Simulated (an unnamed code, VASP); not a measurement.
# Two plane-wave programs on Ta5N6

INCAR

```
SYSTEM = Ta5N6
ALGO     = Fast           ! electronic algorithm
EDIFF    = 1E-6           ! SCF threshold, eV
ENCUT    = 520            ! plane-wave cutoff, eV
GGA      = PS             ! functional
ISIF     = 2              ! what is computed and relaxed
ISMEAR   = 0              ! smearing method
LASPH    = .True.         ! aspherical terms in the spheres
LCHARG   = .False.        ! write CHGCAR
LREAL    = Auto         
LWAVE    = .False.        ! write WAVECAR
NBANDS   = 102            ! bands
NELM     = 80             ! most SCF steps
PREC     = Accurate       ! precision mode
SIGMA    = 0.1            ! smearing width, eV
```

File KPOINTS:

```
k-points
0
Gamma
  12 12 4
  0 0 0
```

POSCAR

```
Ta5N6
1.0
    5.1760000000      0.0000000000      0.0000000000
   -2.5880000000      4.4825474900      0.0000000000
    0.0000000000      0.0000000000     10.3530000000
Ta N
10 12
Direct
    0.3333333333      0.6666666667      0.0000000000
    0.6666666667      0.3333333333      0.5000000000
    0.6666666667      0.3333333333      0.0000000000
    0.3333333333      0.6666666667      0.5000000000
    0.3200000000      0.0000000000      0.2500000000
    0.3200000000      0.3200000000      0.7500000000
    0.0000000000      0.3200000000      0.2500000000
    0.6800000000      0.0000000000      0.7500000000
    0.6800000000      0.6800000000      0.2500000000
    0.0000000000      0.6800000000      0.7500000000
    0.3400000000      0.0000000000      0.6250000000
    0.3400000000      0.3400000000      0.1250000000
    0.0000000000      0.3400000000      0.6250000000
    0.6600000000      0.0000000000      0.1250000000
    0.6600000000      0.6600000000      0.6250000000
    0.0000000000      0.6600000000      0.1250000000
    0.0000000000      0.6600000000      0.3750000000
    0.6600000000      0.6600000000      0.8750000000
    0.6600000000      0.0000000000      0.3750000000
    0.0000000000      0.3400000000      0.8750000000
    0.3400000000      0.3400000000      0.3750000000
    0.3400000000      0.0000000000      0.8750000000
```

Input for the unnamed code:

```yaml
crystal:
  lattice:
    - [5.176, 0.0, 0.0]
    - [-2.588, 4.48254749, 0.0]
    - [0.0, 0.0, 10.353]
  atoms:
    - { symbol: Ta, position: [0.3333333333, 0.6666666667, 0.0] }
    - { symbol: Ta, position: [0.6666666667, 0.3333333333, 0.5] }
    - { symbol: Ta, position: [0.6666666667, 0.3333333333, 0.0] }
    - { symbol: Ta, position: [0.3333333333, 0.6666666667, 0.5] }
    - { symbol: Ta, position: [0.32, 0.0, 0.25] }
    - { symbol: Ta, position: [0.32, 0.32, 0.75] }
    - { symbol: Ta, position: [0.0, 0.32, 0.25] }
    - { symbol: Ta, position: [0.68, 0.0, 0.75] }
    - { symbol: Ta, position: [0.68, 0.68, 0.25] }
    - { symbol: Ta, position: [0.0, 0.68, 0.75] }
    - { symbol: "N", position: [0.34, 0.0, 0.625] }
    - { symbol: "N", position: [0.34, 0.34, 0.125] }
    - { symbol: "N", position: [0.0, 0.34, 0.625] }
    - { symbol: "N", position: [0.66, 0.0, 0.125] }
    - { symbol: "N", position: [0.66, 0.66, 0.625] }
    - { symbol: "N", position: [0.0, 0.66, 0.125] }
    - { symbol: "N", position: [0.0, 0.66, 0.375] }
    - { symbol: "N", position: [0.66, 0.66, 0.875] }
    - { symbol: "N", position: [0.66, 0.0, 0.375] }
    - { symbol: "N", position: [0.0, 0.34, 0.875] }
    - { symbol: "N", position: [0.34, 0.34, 0.375] }
    - { symbol: "N", position: [0.34, 0.0, 0.875] }
basis:
  ecutwfc: 420
kpoints:
  mp_grid: { grid: [12, 12, 4] }
hamiltonian:
  xc: pbesol
scf:
  occupations: { method: gaussian, width: 0.1 }
output:
  forces: true
  stress: true
  eigenvalues: true
  populations: true
  write_density: true
  write_potential: true
  elf: true
  volumetric_format: npy
```

Alike in both runs: task single point; functional PBEsol; k mesh 12 × 12 × 4; occupations gaussian, width 0.1 eV; no spin polarisation.

|  | VASP | unnamed code |
| --- | --- | --- |
| version | VASP 6.6.1 | unnamed code |
| potentials or method | VASP PAW PBE potentials, release 64 (Ta_pv, N) | scalar-relativistic, plane waves, PAW |
| plane-wave cutoff (eV) | 520 | 420 |
| valence electrons in the cell | 170 | 190 |

```tsv
	VASP	unnamed code	unnamed code less VASP
gap on the k mesh at the Fermi level (eV)	none	none	-
pressure (GPa)	0.8	-0.1	-0.89
traceless stress, the component that is largest in VASP (GPa)	0.88	0.80	-0.072
rms of the force components (eV/Å)	0.398	0.395	-0.0024
```

VASP's potentials were made for PBE, not for PBEsol. Atom by atom the forces differ by 0.011 eV/Å (rms over components). A gap of «none» marks a metal or a gap that the smearing closes. VASP's potentials hold 170 valence electrons a cell and the unnamed code's 190, so a difference there can come from the potentials and not from the codes.

Neither program's run includes spin-orbit coupling.

How long it took:

|  | unnamed code | VASP |
| --- | --- | --- |
| wall time | 58 s | not given |
| run on | 4 threads | 1 core |
| processor | AMD EPYC (Zen 3) | virtual AMD Turin |
| launch command | `dft run input.yaml --threads 4 --pin off --max-ram 10240MiB --backend cpu --events-out ev --progress --plain --runs-dir out` | `mpirun -np 1 vasp_std > vasp.out` |

Each time is that of a single run on a shared host, so it is rough. A time includes anything else that the run computed. The unnamed code was a development build. These times show the scale of the cost.
